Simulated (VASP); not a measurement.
# BeS2: relaxation of cell and atoms with PBE

The system is BeS2.

```xyz
6
Lattice="4.5700 0.0000 0.0000 0.0000 4.5700 0.0000 0.0000 0.0000 4.9700" Properties=species:S:1:pos:R:3 pbc="T T T"
Be    0.0000    0.0000    0.0000
Be    2.2850    2.2850    0.0000
S     3.8342    1.5492    1.2077
S     0.7358    3.0208    1.2077
S     1.5492    0.7358    3.7623
S     3.0208    3.8342    3.7623
```

```yaml
Program: VASP 6.6.1
Task: relaxation of cell and atoms
Functional: PBE
Potentials_or_basis: VASP PAW PBE potentials, release 64 (Be, S)
Cutoff: 600 eV
k_mesh: 4 × 4 × 3
Occupations: gaussian, width 0.2 eV
Spin: no spin polarisation
Dipole_correction: no
Further_INCAR_settings: ALGO = Normal; EDIFF = 1e-06; IBRION = 2; EDIFFG = -0.08; NSW = 36; ISIF = 3
```

```
Relaxed volume                        : 20.11 Å³/atom
Relaxed cell                          : a = 4.672 Å, b = 4.672 Å, c = 5.529 Å, α = 90.00°, β = 90.00°, γ = 90.00°
Space group after relaxing (to 0.1 Å) : P-42_1m (No. 113)
Energy gained by relaxing             : 30.1 meV/atom
Ionic steps                           : 11
Pressure after relaxing               : 0.6 GPa
Largest force after relaxing          : 0.080 eV/Å
Band gap on the k mesh                : 2.35 eV (least direct gap 2.58 eV)
```

Forces in eV/Å, atoms in the order of the input:
```
Be   0.000  0.000  0.000
Be   0.000  0.000  0.000
S   -0.042 -0.042  0.053
S    0.042  0.042  0.053
S   -0.042  0.042 -0.053
S    0.042 -0.042 -0.053
```

Step by step:
```
step  energy change (eV)  largest force (eV/Å)  pressure (GPa)  volume (Å³)
   1              0.0000                0.3940            2.87       103.80
   2             -0.0441                0.5749           -0.81       108.51
   3             -0.0478                0.4639           -0.06       107.43
   4             -0.0827                0.3409           -0.12       108.86
   5             -0.1254                0.2329           -0.17       112.84
   6             -0.1383                0.0332            0.20       113.08
   7             -0.1392                0.1060            0.34       113.16
   8             -0.1505                0.0626            0.60       114.19
   9             -0.1642                0.2159            1.49       117.21
  10             -0.1695                0.1810            1.26       118.07
  11             -0.1808                0.0797            0.63       120.68
```

Final structure:
```yaml
crystal:
  lattice:
    - [4.67197, 0.00000, 0.00000]
    - [0.00000, 4.67197, 0.00000]
    - [0.00000, 0.00000, 5.52880]
  atoms:
    - { symbol: Be, position: [0.00000, 0.00000, 0.00000] }
    - { symbol: Be, position: [0.50000, 0.50000, 0.00000] }
    - { symbol: S, position: [0.84111, 0.34111, 0.20663] }
    - { symbol: S, position: [0.15889, 0.65889, 0.20663] }
    - { symbol: S, position: [0.34111, 0.15889, 0.79337] }
    - { symbol: S, position: [0.65889, 0.84111, 0.79337] }
```

Levels at points of the mesh, in eV from the valence-band top:
| k point | band 12 | band 13 | band 14 | band 15 | band 16 | band 17 |
| --- | --- | --- | --- | --- | --- | --- |
| (0.00, 0.00, 0.00) | -1.49 | -0.52 | -0.52 | 3.01 | 3.01 | 4.29 |
| (0.50, 0.00, 0.00) | -1.98 | 0.00 | 0.00 | 2.58 | 2.58 | 5.61 |
| (0.50, 0.50, 0.00) | -0.51 | -0.43 | -0.43 | 3.54 | 3.54 | 5.39 |

It took 120 s on 1 thread of Intel(R) Xeon(R) Platinum 8488C (Sapphire Rapids), with other jobs on the host, peak memory 0.23 GiB.

Caveat: the k points lie up to 0.38 Å⁻¹ apart in the final cell; the volume moved by over 15 % at a fixed basis, so the end points are rough; this functional lacks dispersion, which binds layers or chains, so the pressure and a relaxed spacing across them are unreliable; the relaxation stopped at a loose force limit of 0.08 eV/Å, so its end isn't a converged minimum. A k mesh can miss the band edges.
